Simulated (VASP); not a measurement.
The system is BeCr3.

```
Be Cr
1.0
     3.51121    0.00000    0.00000
     0.00000    3.51121    0.00000
     0.00000    0.00000    3.51121
Be Cr
1 3
Direct
  0.00000 0.00000 0.00000
  0.00000 0.50000 0.50000
  0.50000 0.00000 0.50000
  0.50000 0.50000 0.00000
```

```yaml
Program: VASP 6.6.1
Task: relaxation of cell and atoms
Functional: r2SCAN
Potentials_or_basis: VASP PAW PBE potentials, release 64 (Be, Cr_pv)
Cutoff: 600 eV
k_mesh: 6 × 6 × 6
Occupations: gaussian, width 0.1 eV
Spin: no spin polarisation
```

At the start: pressure -4.2 GPa; volume 10.82 Å³/atom.

**Question.** Where does the relaxation end?

**Answer.** Over 3 steps the energy falls by 2.8 meV/atom and the volume is 10.62 Å³/atom (-1.9 %); space group Pm-3m (No. 221, to 0.1 Å) before and after.

The path:
| step | energy change (eV) | largest force (eV/Å) | pressure (GPa) | volume (Å³) |
| --- | --- | --- | --- | --- |
| 1 | 0.0000 | 0.0000 | -4.24 | 43.29 |
| 2 | 0.0046 | 0.0000 | 5.57 | 41.52 |
| 3 | -0.0111 | 0.0000 | 0.11 | 42.46 |

Final structure:
```xyz
4
Lattice="3.4887 0.0000 0.0000 0.0000 3.4887 0.0000 0.0000 0.0000 3.4887" Properties=species:S:1:pos:R:3 pbc="T T T"
Be    0.0000    0.0000    0.0000
Cr    0.0000    1.7444    1.7444
Cr    1.7444    0.0000    1.7444
Cr    1.7444    1.7444    0.0000
```

Caveat: the PAW data sets were made with another functional, which shifts forces and pressure a little; the run has no spin polarisation.

The r2SCAN cell relaxation behind this (4 atoms in its input) needed 1.8 min of wall time on one MPI rank of Intel Xeon 6975P-C (Granite Rapids). The command was `mpirun -np 1 vasp_std > vasp.out`. The host was shared, so the time is rough.
